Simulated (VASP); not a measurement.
Nb:

```xyz
1
Lattice="0.0000 2.1150 2.1150 2.1150 0.0000 2.1150 2.1150 2.1150 0.0000" Properties=species:S:1:pos:R:3 pbc="T T T"
Nb    0.0000    0.0000    0.0000
```

This isn't the form of Nb at room conditions, which is bcc.

Base run:

| Quantity | Value |
| --- | --- |
| Program | VASP 6.6.1 |
| Functional | LDA |
| Potentials or basis | VASP PAW LDA potentials, release 64 (Nb_sv) |
| Cutoff | 500 eV |
| k mesh | 13 × 13 × 13 |
| Occupations | fermi-dirac, width 0.05 eV |
| Spin | collinear spin |
| Starting moments | [1.0] μB |
| Fixed moment | 1 μB |

Its results: pressure -8.8 GPa; site moments Nb +0.66 μB.

Task: The run is repeated on the same cell with these changes: fixed moment from 1 μB to 0.35 μB; moments at the start from [1.0] to [0.35]. What comes out?

Result: Pressure -10.6 GPa; site moments Nb +0.23 μB.

Caveats: the cell stands under tension; the total moment is fixed, so each spin has its own Fermi level and the state may be an excited one.

Cost: of two timed runs behind this (LDA single point), the shorter needed 27 s of wall time and the longer 31 s, on one MPI rank of Intel Xeon 8481C. Launch command: `mpirun -np 1 vasp_std > vasp.out`. The hosts were shared, so the times are rough.
